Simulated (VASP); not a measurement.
Write the native input for VASP 6.6.1 that does the following.

```
Task                   : relaxation of shape and atoms at fixed volume
Functional             : PBE
Potentials or basis    : VASP PAW PBE potentials, release 64 (Rb_sv, Nb_sv, Te)
Cutoff                 : 600 eV
k mesh                 : 12 × 12 × 4
Occupations            : gaussian, width 0.02 eV
Spin                   : no spin polarisation
Dipole correction      : no
Further INCAR settings : ALGO = Normal; EDIFF = 1e-06; IBRION = 2; EDIFFG = -0.01; NSW = 50; ISIF = 4
```

The structure of RbNbTe2 lies in POSCAR:

```
RbNbTe2
1.0
    3.7190371206      0.0000000275      0.0000000000
   -1.8595185842      3.2207806103      0.0000000000
    0.0000000000      0.0000000000      8.7903452027
Rb Nb Te
1 1 2
Direct
    0.0000000000      0.0000000000      0.5000000000
    0.0000000000      0.0000000000      0.0000000000
    0.3333333333      0.6666666667      0.1975807624
    0.3333333333      0.6666666667      0.8024192376
```

These files were run (other wordings do the same):

INCAR

```
SYSTEM = RbNbTe2
PREC = Accurate
ENCUT = 600
EDIFF = 1E-6
ISMEAR = 0
SIGMA = 0.02
LREAL = .FALSE.
LASPH = .TRUE.
NELM = 60
ALGO = Normal
ISIF = 4
LWAVE = .FALSE.
LCHARG = .FALSE.
GGA = PE
IBRION = 2
NSW = 50
EDIFFG = -0.01
```

KPOINTS

```
regular mesh
0
G
  12 12 4
  0 0 0
```

Potentials or basis: VASP PAW PBE potentials, release 64 (Rb_sv, Nb_sv, Te).

Launch:

```bash
$ cat potpaw_PBE.64/Rb_sv/POTCAR potpaw_PBE.64/Nb_sv/POTCAR potpaw_PBE.64/Te/POTCAR > POTCAR
$ mpirun -np 1 vasp_std > vasp.out
```

Results of the run:

```yaml
Energy_gained_by_relaxing: 1.6 meV/atom
Ionic_steps: 6
Pressure_after_relaxing: 7.0 GPa
Largest_force_after_relaxing: 0.007 eV/Å
Band_gap_on_the_k_mesh: 0.75 eV (least direct gap 1.07 eV)
```

Caveat: spin-orbit coupling is left out, which moves the levels of the heavy elements.

Wall time 15 min on 1 thread of Intel Xeon 8259CL (shared host), peak memory 0.36 GiB.
